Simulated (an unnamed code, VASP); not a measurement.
## SnO2: VASP beside the unnamed code

The input INCAR:

```
ALGO = Normal
EDIFF = 1E-6
ENCUT = 520
ISIF = 2
ISMEAR = 0
LASPH = True
LCHARG = False
LREAL = False
LWAVE = False
NBANDS = 20
NELM = 60
PREC = Accurate
SIGMA = 0.05
```

The input KPOINTS:

```
k-points
0
Gamma
  12 12 12
```

File POSCAR:

```
SnO2
1.0
    1.6039156916      0.9352813679      4.0813809037
   -1.6039156916      0.9352813679      4.0813809037
    0.0000000000     -1.8705627357      4.0813809037
Sn O
1 2
Direct
    0.5000000000      0.5000000000      0.5000000000
    0.2451905456      0.2451905456      0.2451905456
    0.7548094544      0.7548094544      0.7548094544
```

Input for the unnamed code:

```yaml
crystal:
  lattice:
    - [1.6039156916, 0.9352813679, 4.0813809037]
    - [-1.6039156916, 0.9352813679, 4.0813809037]
    - [0.0, -1.8705627357, 4.0813809037]
  atoms:
    - { symbol: Sn, position: [0.5, 0.5, 0.5] }
    - { symbol: O, position: [0.2451905456, 0.2451905456, 0.2451905456] }
    - { symbol: O, position: [0.7548094544, 0.7548094544, 0.7548094544] }
basis:
  ecutwfc: 420
kpoints:
  mp_grid: { grid: [12, 12, 12] }
hamiltonian:
  xc: lda
scf:
  occupations: { method: gaussian, width: 0.05 }
output:
  forces: true
  stress: true
  eigenvalues: true
  write_density: true
  write_potential: true
  elf: true
  volumetric_format: npy
```

Change from the starting cell: strain +0.0100 x Voigt [0, 1, 0, 0, 0, 0], atoms carried along.

Alike in both runs: task single point; functional LDA; k mesh 12 × 12 × 12; occupations gaussian, width 0.05 eV; no spin polarisation.

|  | VASP | unnamed code |
| --- | --- | --- |
| version | VASP 6.6.1 | unnamed code |
| potentials or method | VASP PAW LDA potentials, release 64 (Sn_d, O) | scalar-relativistic, plane waves, PAW |
| plane-wave cutoff (eV) | 520 | 420 |
| valence electrons in the cell | 26 | 26 |

|  | VASP | unnamed code | unnamed code less VASP |
| --- | --- | --- | --- |
| gap on the k mesh at the Fermi level (eV) | 1.44 | 1.43 | -0.008 |
| least direct gap on the mesh (eV) | 1.44 | 1.43 | -0.008 |
| pressure (GPa) | -1.3 | -2.2 | -0.92 |
| traceless stress, the component that is largest in VASP (GPa) | -1.34 | -1.65 | -0.311 |
| rms of the force components (eV/Å) | 0.018 | 0.046 | +0.0273 |

LDA's correlation is that of Perdew and Zunger in VASP and of Perdew and Wang (1992) in the unnamed code. Atom by atom the forces differ by 0.029 eV/Å (rms over components).

Run times:

|  | VASP | unnamed code |
| --- | --- | --- |
| wall time | not given | 18 s |
| run on | 1 core | 1 thread |
| processor | Intel Xeon 8259CL | Arm Neoverse V2 |
| launch command | `mpirun -np 1 vasp_std > vasp.out` | `dft run input.yaml --threads 1 --pin off --max-ram 2560MiB --backend cpu --events-out ev --progress --plain --runs-dir out` |

Each time is that of a single run on a shared host, so it is rough. A time includes anything else that the run computed. The unnamed code was a development build. These times show the scale of the cost.
